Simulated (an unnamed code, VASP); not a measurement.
**One calculation of Co2O, two programs**

INCAR

```
ALGO = Normal
EDIFF = 1E-7
EDIFFG = -0.04
ENCUT = 600
GGA = PE
IBRION = 2
ISIF = 3
ISMEAR = 0
ISPIN = 2
LASPH = T
LCHARG = F
LMAXMIX = 4
LORBIT = 11
LREAL = F
LWAVE = F
MAGMOM = 1.99 1.99 1.99 1.99 0.27 0.27
NELM = 150
NSW = 90
PREC = Accurate
SIGMA = 0.1
```

The input KPOINTS:

```
k-points
0
Gamma
  4 4 6
```

POSCAR

```
Co2O
1.0
    4.5000226382      0.0000000000      0.0000000000
    0.0000000000      4.5000226382      0.0000000000
    0.0000000000      0.0000000000      2.8984690872
Co O
4 2
Direct
    0.3060000000      0.3060000000      0.0000000000
    0.1940000000      0.8060000000      0.5000000000
    0.6940000000      0.6940000000      0.0000000000
    0.8060000000      0.1940000000      0.5000000000
    0.0000000000      0.0000000000      0.0000000000
    0.5000000000      0.5000000000      0.5000000000
```

Input for the unnamed code:

```yaml
crystal:
  lattice:
    - [4.5000226382, 0.0, 0.0]
    - [0.0, 4.5000226382, 0.0]
    - [0.0, 0.0, 2.8984690872]
  atoms:
    - { symbol: Co, position: [0.306, 0.306, 0.0], spin: 1.99 }
    - { symbol: Co, position: [0.194, 0.806, 0.5], spin: 1.99 }
    - { symbol: Co, position: [0.694, 0.694, 0.0], spin: 1.99 }
    - { symbol: Co, position: [0.806, 0.194, 0.5], spin: 1.99 }
    - { symbol: O, position: [0.0, 0.0, 0.0], spin: 0.27 }
    - { symbol: O, position: [0.5, 0.5, 0.5], spin: 0.27 }
basis:
  ecutwfc: 420
kpoints:
  mp_grid: { grid: [4, 4, 6] }
hamiltonian:
  xc: pbe
scf:
  occupations: { method: gaussian, width: 0.1 }
  lower_state_search: "off"
output:
  forces: true
  stress: true
  eigenvalues: true
  populations: true
magnetization:
  spin_polarized: true
relax:
  adjacent_minimum: "off"
  f_tol: 0.04
  max_steps: 70
  cell: { stress_tol: 0.4 }
```

Alike in both runs: task relaxation of cell and atoms; functional PBE; k mesh 4 × 4 × 6; occupations gaussian, width 0.1 eV; collinear spin.

|  | VASP | unnamed code |
| --- | --- | --- |
| version | VASP 6.6.1 | unnamed code |
| potentials or method | VASP PAW PBE potentials, release 64 (Co, O) | scalar-relativistic, plane waves, PAW |
| plane-wave cutoff (eV) | 600 | 420 |
| valence electrons in the cell | 48 | 80 |

```csv
,VASP,unnamed code,unnamed code less VASP
"gap on the k mesh at the Fermi level, each at its own relaxed structure (eV)",none,none,-
net moment per atom (μB),1.35,1.35,+0.003
size of the moment on the site where the two differ most (μB),1.94,1.86,-0.089
relaxed volume (Å³/atom),10.54,10.57,+0.026
relaxed length of the cell vector where the two differ most in proportion (Å),2.666,2.672,+0.0057
```

Site moments also hang on the region over which each program counts them. A gap of «none» marks a metal or a gap that the smearing closes. VASP's potentials hold 48 valence electrons a cell and the unnamed code's 80, so a difference there can come from the potentials and not from the codes.

The k mesh is coarse, so the values compare programs but aren't converged.

How long it took:

- unnamed code: 76 s of wall time on 1 thread of an Intel Xeon 6975P-C (Granite Rapids), started by `dft run input.yaml --threads 1 --pin off --max-ram 2560MiB --backend cpu --events-out ev --progress --plain --runs-dir out`.

Each run was timed once on a shared host, so it is rough. The unnamed code's time covers its whole relaxation, of 13 steps. The unnamed code was a development build. These times show the scale of the cost.
